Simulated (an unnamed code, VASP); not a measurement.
Ge: VASP beside the unnamed code

INCAR

```
SYSTEM = Ge
ALGO = Normal
EDIFF = 1E-6
ENCUT = 520
GGA = PS
ISIF = 2
ISMEAR = 0
LASPH = .True.
LCHARG = .True.
LELF = .True.
LREAL = .False.
LVHAR = .True.
LWAVE = .False.
NBANDS = 21
NELM = 100
PREC = Accurate
SIGMA = 0.15
```

The input KPOINTS:

```
k-points
0
Gamma
  18 18 10
  0 0 0
```

File POSCAR:

```
Ge
1.0
    1.4880529250     -2.5946896100      0.0000000000
    1.4880529250      2.5946896100      0.0000000000
    0.0000000000      0.0000000000      4.7275957900
Ge
2
Direct
    0.6087429870      0.3912570130      0.2500000000
    0.3334466300      0.6665533700      0.7500000000
```

Input for the unnamed code:

```yaml
crystal:
  lattice:
    - [1.488052925, -2.59468961, 0.0]
    - [1.488052925, 2.59468961, 0.0]
    - [0.0, 0.0, 4.72759579]
  atoms:
    - { symbol: Ge, position: [0.608742987, 0.391257013, 0.25] }
    - { symbol: Ge, position: [0.33344663, 0.66655337, 0.75] }
basis:
  ecutwfc: 420
kpoints:
  mp_grid: { grid: [18, 18, 10] }
hamiltonian:
  xc: pbesol
scf:
  occupations: { method: gaussian, width: 0.15 }
output:
  forces: true
  stress: true
  eigenvalues: true
  write_density: true
  write_potential: true
  elf: true
  volumetric_format: npy
```

Alike in both runs: task single point; functional PBEsol; k mesh 18 × 18 × 10; occupations gaussian, width 0.15 eV; no spin polarisation.

```csv
,VASP,unnamed code
version,VASP 6.6.1,unnamed code
potentials or method,"VASP PAW PBE potentials, release 64 (Ge_d)","scalar-relativistic, plane waves, PAW"
plane-wave cutoff (eV),520,420
valence electrons in the cell,28,28
```

VASP gave:

* gap on the k mesh at the Fermi level (eV): none
* pressure (GPa): 0.6
* traceless stress, the component that is largest in VASP (GPa): -1.15
* rms of the force components (eV/Å): 0.004

Which values does the unnamed code return?

gap on the k mesh at the Fermi level (eV): none; pressure (GPa): 0.5; traceless stress, the component that is largest in VASP (GPa): -1.15; rms of the force components (eV/Å): 0.003.

VASP's potentials were made for PBE, not for PBEsol. Atom by atom the forces differ by 0.001 eV/Å (rms over components). A gap of «none» marks a metal or a gap that the smearing closes.

Time and hardware:

|  | VASP | unnamed code |
| --- | --- | --- |
| wall time | not given | 18 s |
| run on | 1 core | 1 thread |
| processor | Intel Xeon 8259CL | Intel Xeon at 2.7 GHz |
| launch command | `mpirun -np 1 vasp_std > vasp.out` | `dft run input.yaml --threads 1 --pin off --max-ram 2560MiB --backend cpu --events-out ev --progress --plain --runs-dir out` |

Each time is that of a single run on a host shared with other jobs, which can slow it. A run may also have computed things that aren't shown. The unnamed code was a development build. These times show the scale of the cost.
